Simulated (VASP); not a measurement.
A run of VASP 6.6.1 is set up as follows.

File INCAR:

```
  PREC = Accurate
  ENCUT = 600
  EDIFF = 1E-6
  ISMEAR = 0
  SIGMA = 0.1
  LREAL = False
  LASPH = True
  NELM = 80
  ALGO = Fast
  ISIF = 3
  LWAVE = False
  LCHARG = False
  GGA = PE
  IBRION = 2
  NSW = 100
  EDIFFG = -0.01
```

The input KPOINTS:

```
regular mesh
0
Gamma
  20 20 20
```

Contents of POSCAR:

```
FeMo
1.0
    0.0000000000      2.4201214058      2.4201214058
    2.4201214058      0.0000000000      2.4201214058
    2.4201214058      2.4201214058      0.0000000000
Fe Mo
1 1
Direct
    0.0000000000      0.0000000000      0.0000000000
    0.5000000000      0.5000000000      0.5000000000
```

Potentials or basis: VASP PAW PBE potentials, release 64 (Fe, Mo_sv).

Launch:

```bash
$ cat potpaw_PBE.64/Fe/POTCAR potpaw_PBE.64/Mo_sv/POTCAR > POTCAR
$ mpirun -np 1 vasp_std > vasp.out
```

Predict the relaxed cell.

a = 3.425 Å, b = 3.425 Å, c = 3.425 Å, α = 60.00°, β = 60.00°, γ = 60.00°.

What does it give for the space group after relaxing (to 0.1 Å)?

Fm-3m (No. 225).

Predict the relaxed volume.

14.20 Å³/atom.

Final structure:
```
Fe Mo
1.0
     0.00000    2.42181    2.42181
     2.42181    0.00000    2.42181
     2.42181    2.42181    0.00000
Fe Mo
1 1
Direct
  0.00000 0.00000 0.00000
  0.50000 0.50000 0.50000
```

Caveat: the run has no spin polarisation. Spin polarisation is off, so any magnetic state and its effect on volume and gap are missing.

Cost: the PBE cell relaxation behind this (2 atoms in its input) needed 9.1 min of wall time on one MPI rank of Intel Xeon 8259CL. The host was shared, so the time is rough.
